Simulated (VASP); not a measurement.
Crystal: TiS2.

```
Ti S
1.0
     3.41200    0.00000    0.00000
    -1.70600    2.95488    0.00000
     0.00000    0.00000    5.69500
Ti S
1 2
Direct
  0.00110 0.99832 0.00640
  0.33250 0.66722 0.25417
  0.66117 0.33033 0.75049
```

- Program: VASP 6.6.1
- Task: relaxation of the atoms
- Functional: PBE
- Potentials or basis: VASP PAW PBE potentials, release 64 (Ti_sv, S)
- Cutoff: 450 eV
- k mesh: 5 × 5 × 3
- Occupations: gaussian, width 0.01 eV
- Spin: no spin polarisation

At the start: pressure -0.1 GPa; volume 19.14 Å³/atom.

Question: How do energy, volume and symmetry change on relaxing?

Answer: Over 31 steps the energy falls by 5.9 meV/atom; space group C2 (No. 5, to 0.05 Å).

The path:
| step | energy change (eV) | largest force (eV/Å) | pressure (GPa) |
| --- | --- | --- | --- |
| 1 | 0.0000 | 0.3941 | -0.08 |
| 2 | -0.0076 | 0.1135 | 0.61 |
| 3 | -0.0081 | 0.0825 | 0.84 |
| 4 | -0.0085 | 0.0275 | 1.02 |
| 5 | -0.0085 | 0.0208 | 1.09 |
| 6 | -0.0085 | 0.0211 | 1.10 |
| 7 | -0.0086 | 0.0157 | 1.09 |
| 8 | -0.0086 | 0.0143 | 1.08 |
| 9 | -0.0086 | 0.0190 | 1.09 |
| 10 | -0.0089 | 0.0546 | 1.14 |
| 11 | -0.0105 | 0.1631 | 1.30 |
| 12 | -0.0148 | 0.1509 | 1.36 |
| 13 | -0.0140 | 0.2534 | 1.67 |
| 14 | -0.0164 | 0.1378 | 1.44 |
| 15 | -0.0165 | 0.1434 | 1.47 |
| 16 | -0.0165 | 0.1435 | 1.47 |
| 17 | -0.0165 | 0.1437 | 1.47 |
| 18 | -0.0165 | 0.1444 | 1.48 |
| 19 | -0.0165 | 0.1463 | 1.49 |
| 20 | -0.0165 | 0.1451 | 1.48 |
| 21 | -0.0165 | 0.1444 | 1.48 |
| 22 | -0.0165 | 0.1425 | 1.48 |
| 23 | -0.0166 | 0.1385 | 1.48 |
| 24 | -0.0166 | 0.1305 | 1.48 |
| 25 | -0.0168 | 0.1146 | 1.50 |
| 26 | -0.0171 | 0.0824 | 1.51 |
| 27 | -0.0174 | 0.0352 | 1.55 |
| 28 | -0.0175 | 0.0282 | 1.56 |
| 29 | -0.0175 | 0.0262 | 1.56 |
| 30 | -0.0175 | 0.0198 | 1.58 |
| 31 | -0.0176 | 0.0089 | 1.60 |

Final structure:
```xyz
3
Lattice="3.4120 0.0000 0.0000 -1.7060 2.9549 0.0000 0.0000 0.0000 5.6950" Properties=species:S:1:pos:R:3 pbc="T T T"
Ti   -1.6349    2.9451    0.0206
S    -0.0410    1.9625    1.4358
S     1.6652    0.9900    4.3016
```

Caveat: the k points lie up to 0.43 Å⁻¹ apart.

Cost: the PBE relaxation behind this (3 atoms in its input) took 9 min on one MPI rank of Intel Xeon 8259CL. The command was `mpirun -np 1 vasp_std > vasp.out`. The host was shared, so the time is rough.
